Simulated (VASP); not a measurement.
# F (Fd-3m) in VASP: relaxation of cell and atoms with PBE

Aim: the relaxation of cell and atoms of F with PBE.

Everything below comes from runs of VASP 6.6.1. Logs are shortened: lines on timing, memory, paths and dates and some standing lists are left out, and cuts for length are marked.

### Step 1. The cell of the first run

Symmetry: Fd-3m, No. 227, cubic system. Conventional cell: a = 3.954 Å, b = 3.954 Å, c = 3.954 Å, α = 90.00°, β = 90.00°, γ = 90.00°. F (site symmetry -43m) has 4 F at 1.71 Å within 2.3 Å.

### Step 2. Relaxation of cell and atoms, PBE, target pressure 53 GPa, at which the enthalpy is minimised

Contents of INCAR:

```
PREC     = Accurate       # precision mode
ENCUT    = 600            # plane-wave cutoff, eV
EDIFF    = 1E-7           # SCF threshold, eV
ISMEAR   = -1             # smearing method
SIGMA    = 0.08           # smearing width, eV
LREAL    = F              # projectors in reciprocal space
LASPH    = T              # aspherical terms in the spheres
NELM     = 120            # most SCF steps
ALGO     = Normal         # electronic algorithm
ISIF     = 3              # what is computed and relaxed
LWAVE    = F              # write WAVECAR
LCHARG   = F              # write CHGCAR
GGA      = PE             # functional
IBRION   = 2              # ionic algorithm
NSW      = 60             # ionic steps
EDIFFG   = -0.005         # ionic threshold
PSTRESS  = 530.0        
GGA_COMPAT= F            
NELMIN   = 4
```

Contents of KPOINTS:

```
Automatic mesh
0
Gamma
  15 15 15
```

Contents of POSCAR:

```
F
1.0
    0.0000000000      1.9770040258      1.9770040258
    1.9770040258      0.0000000000      1.9770040258
    1.9770040258      1.9770040258      0.0000000000
F
2
Direct
   -0.1250000000     -0.1250000000     -0.1250000000
    0.1250000000      0.1250000000      0.1250000000
```

Potentials or basis: VASP PAW PBE potentials, release 64 (F).

On the command line:

```console
$ cat potpaw_PBE.64/F/POTCAR > POTCAR
$ mpirun -np 1 vasp_std > vasp.out
```

OUTCAR:

```text
PREC = Accurate
   ENCUT = 600
   EDIFF = 1E-7
   ISMEAR = -1
   LREAL = F
   LASPH = T
   NELM = 120
   ISIF = 3
   GGA = PE
   IBRION = 2
   NSW = 60
   EDIFFG = -0.005
   PSTRESS = 530.0
   NELMIN = 4

 ion  position               nearest neighbor table
   1  0.875  0.875  0.875-   2 1.71   2 1.71   2 1.71   2 1.71
   2  0.125  0.125  0.125-   1 1.71   1 1.71   1 1.71   1 1.71

  LATTYP: Found a face centered cubic cell.
 ALAT       =     3.9540080516

  Lattice vectors:

 A1 = (   0.0000000000,   1.9770040258,   1.9770040258)
 A2 = (   1.9770040258,   0.0000000000,   1.9770040258)
 A3 = (   1.9770040258,   1.9770040258,   0.0000000000)

Analysis of symmetry for initial positions (statically):
=====================================================================
 Subroutine PRICEL returns:
 Original cell was already a primitive cell.

 Routine SETGRP: Setting up the symmetry group for a
 face centered cubic supercell.

 Subroutine GETGRP returns: Found 48 space group operations
 (whereof 12 operations were pure point group operations)
 out of a pool of 48 trial point group operations.

The static configuration has the point symmetry D_3d.
 The point group associated with its full space group is O_h .

Analysis of symmetry for dynamics (positions and initial velocities):
=====================================================================
 Subroutine PRICEL returns:
 Original cell was already a primitive cell.

 Routine SETGRP: Setting up the symmetry group for a
 face centered cubic supercell.

 Subroutine GETGRP returns: Found 48 space group operations
 (whereof 12 operations were pure point group operations)
 out of a pool of 48 trial point group operations.

The dynamic configuration has the point symmetry D_3d.
 The point group associated with its full space group is O_h .

 Subroutine INISYM returns: Found 48 space group operations
 (whereof 12 operations are pure point group operations),
 and found     1 'primitive' translations

----------------------------------------------------------------------------------------

                                     Primitive cell

  volume of cell :      15.4544

  direct lattice vectors                    reciprocal lattice vectors
     0.000000000  1.977004026  1.977004026    -0.252907932  0.252907932  0.252907932
     1.977004026  0.000000000  1.977004026     0.252907932 -0.252907932  0.252907932
[... 47 lines left out ...]
  0.333333  0.000000  0.000000      8.000000
[... 16 lines left out ...]
  0.133333  0.133333  0.000000      6.000000
  0.200000  0.133333  0.000000     24.000000
 [... further k-points ...]
   k-points           NKPTS =    120   k-points in BZ     NKDIM =    120   number of bands    NBANDS=     11
   number of dos      NEDOS =    301   number of ions     NIONS =      2
   total plane-waves  NPLWV =  13824
   dimension x,y,z NGX =    24 NGY =   24 NGZ =   24
   dimension x,y,z NGXF=    48 NGYF=   48 NGZF=   48
   ions per type =               2
   NGX,Y,Z   is equivalent  to a cutoff of  14.27, 14.27, 14.27 a.u.
   NGXF,Y,Z  is equivalent  to a cutoff of  28.54, 28.54, 28.54 a.u.
 SYSTEM =  unknown system
   PREC   = accura    normal or accurate (medium, high low for compatibility)
   ISTART =      0    job   : 0-new  1-cont  2-samecut
   ICHARG =      2    charge: 1-file 2-atom 10-const
   ISPIN  =      1    spin polarized calculation?
   LNONCOLLINEAR =      F non collinear calculations
   LSORBIT =      F    spin-orbit coupling
   LASPH  =      T    aspherical Exc in radial PAW
   ENCUT  =  600.0 eV  44.10 Ry    6.64 a.u.   5.58  5.58  5.58*2*pi/ulx,y,z
   NELM   =    120;   NELMIN=  4; NELMDL= -5     # of ELM steps
   EDIFF  = 0.1E-06   stopping-criterion for ELM
   LREAL  =      F    real-space projection
   EDIFFG = -.5E-02   stopping-criterion for IOM
   NSW    =     60    number of steps for IOM
   IBRION =      2    ionic relax: 0-MD 1-quasi-New 2-CG
   NFREE  =      1    steps in history (QN), initial steepest desc. (CG)
   ISIF   =      3    stress and relaxation
   ISYM   =      2    0-nonsym 1-usesym 2-fastsym
   POTIM  = 0.5000    time-step for ionic-motion
   TEBEG  =    0.0;   TEEND  =   0.0 temperature during run
   PSTRESS=  530.0 pullay stress
   NELECT =      14.0000    total number of electrons
   NUPDOWN=      -1.0000    fix difference up-down
   EMIN   =  10.00;   EMAX   =-10.00  energy-range for DOS
   EFERMI =   0.00;   METHOD = LEGACY
   ISMEAR =    -1;   SIGMA  =   0.08  broadening in eV -4-tet -1-fermi 0-gaus
   EFERMI_NEDOS =   21; number of points for ismear=-14 and -15
   IALGO  =     38    algorithm
   IMIX   =      4    mixing-type and parameters
     AMIX     =   0.40;   BMIX     =  1.00
     AMIX_MAG =   1.60;   BMIX_MAG =  1.00
  volume/ion in A,a.u.               =       7.73        52.15
  Fermi-wavevector in a.u.,A,eV,Ry     =   1.584042  2.993405 34.139579  2.509188
  Thomas-Fermi vector in A             =   2.683720
   LORBIT       =      0    0 simple, 1 ext, 2 COOP (PROOUT), +10 PAW based schemes
   GGA     = PE    functional components
   LHFCALC =     F    Hartree Fock is set to
   AEXX    =    0.0000 exact exchange contribution
   IVDW    =     0    specifies the selected vdW correction
   LEPSILON=     F    determine dielectric tensor
   LRPA    =     F    only Hartree local field effects (RPA)
 conjugate gradient relaxation of ions
 non-spin polarized calculation
  energy-cutoff  :      600.00
  volume of cell :       15.45
 maximum number of plane-waves:       533
   NGX = 11   NGY = 11   NGZ = 11

--------------------------------------- Ionic step        1  -------------------------------------------

 number of electron      14.0000005 magnetization

 Free energy of the ion-electron system (eV)
  ---------------------------------------------------
  ext. energy  EPLUGINS =         0.00000000
  ---------------------------------------------------
  free energy    TOTEN  =         0.75803206 eV

  energy without entropy =        0.81232127  energy(sigma->0) =        0.78517666

 E-fermi :   1.9865     XC(G=0): -11.3065

 val. band max:        1.9786545045   @ k =   0.4000   0.2667   0.0667
 cond. band min:       1.9902933457   @ k =   0.4667   0.0667   0.0000
 fundamental gap:      0.0116388411
 Fermi energy:         1.9864516912
[... 790 lines left out ...]
  energy  without entropy=       -0.8123174782  energy(sigma->0) =       -0.84750181

  enthalpy is  TOTEN    =         5.3279347028 eV   P V=        6.2106208470

[... ionic steps 4 to 16 ...]

--------------------------------------- Ionic step       17  -------------------------------------------

 number of electron      14.0000018 magnetization

------------------------ aborting loop because EDIFF is reached ----------------------------------------
[... 71 lines left out ...]
--------------------------------------- Ionic step       19  -------------------------------------------

 number of electron      14.0000018 magnetization

 Free energy of the ion-electron system (eV)
  ---------------------------------------------------
  ext. energy  EPLUGINS =         0.00000000
  ---------------------------------------------------
  free energy    TOTEN  =        -0.82504445 eV

  energy without entropy =       -0.75557001  energy(sigma->0) =       -0.79030723

 E-fermi :  -0.5588     XC(G=0): -10.2690

 val. band max:       -0.5622946994   @ k =  -0.4667   0.2667   0.0667
 cond. band min:      -0.5530644762   @ k =  -0.2667   0.3333   0.1333
 fundamental gap:      0.0092302232
 Fermi energy:        -0.5588235437
[... 369 lines left out ...]
  energy  without entropy=       -0.7555700060  energy(sigma->0) =       -0.79030723

  enthalpy is  TOTEN    =         5.3266020539 eV   P V=        6.1516465008

 reached required accuracy - stopping structural energy minimisation
```

Wall time 95 s (1 thread of Intel Xeon 8481C, shared host); peak memory 0.15 GiB.

Results:

```
Free energy                                                : -0.8250 eV
Relaxed volume                                             : 9.30 Å³/atom
Relaxed cell                                               : a = 2.974 Å, b = 2.974 Å, c = 2.974 Å, α = 60.00°, β = 60.00°, γ = 60.00°
Space group after relaxing (to 0.1 Å)                      : Fd-3m (No. 227)
Energy change on relaxing (the run minimises the enthalpy) : -791.5 meV/atom
Ionic steps                                                : 19
Pressure after relaxing                                    : 53.0 GPa
Band gap on the k mesh                                     : zero (bands 7 and 8 overlap by 2.02 eV)
```

The path:
| step | energy change (eV) | largest force (eV/Å) | pressure (GPa) | volume (Å³) |
| --- | --- | --- | --- | --- |
| 1 | 0.0000 | 0.0000 | 116.63 | 15.45 |
| 2 | -2.4416 | 0.0000 | 10.30 | 23.38 |
| 3 | -1.6407 | 0.0000 | 50.62 | 18.77 |
| 4 | -1.5913 | 0.0000 | 52.66 | 18.62 |
| 5 | -1.5690 | 0.0000 | 53.58 | 18.55 |
| 6 | -1.5693 | 0.0000 | 53.57 | 18.55 |
| 7 | -1.5702 | 0.0000 | 53.53 | 18.56 |
| 8 | -1.5702 | 0.0000 | 53.53 | 18.56 |
| 9 | -1.5702 | 0.0000 | 53.53 | 18.56 |
| 10 | -1.5702 | 0.0000 | 53.53 | 18.56 |
| 11 | -1.5703 | 0.0000 | 53.52 | 18.56 |
| 12 | -1.5704 | 0.0000 | 53.52 | 18.56 |
| 13 | -1.5707 | 0.0000 | 53.51 | 18.56 |
| 14 | -1.5712 | 0.0000 | 53.49 | 18.56 |
| 15 | -1.5723 | 0.0000 | 53.44 | 18.56 |
| 16 | -1.5744 | 0.0000 | 53.36 | 18.57 |
| 17 | -1.5786 | 0.0000 | 53.19 | 18.58 |
| 18 | -1.5869 | 0.0000 | 52.84 | 18.61 |
| 19 | -1.5831 | 0.0000 | 53.00 | 18.60 |

Final structure:
```yaml
crystal:
  lattice:
    - [0.00000, 2.10280, 2.10280]
    - [2.10280, 0.00000, 2.10280]
    - [2.10280, 2.10280, 0.00000]
  atoms:
    - { symbol: F, position: [0.87500, 0.87500, 0.87500] }
    - { symbol: F, position: [0.12500, 0.12500, 0.12500] }
```

Caveat: the cell is relaxed towards a set pressure, so the run minimises the enthalpy, not the energy; the volume moved by over 15 % at a fixed basis, so the end points are rough.
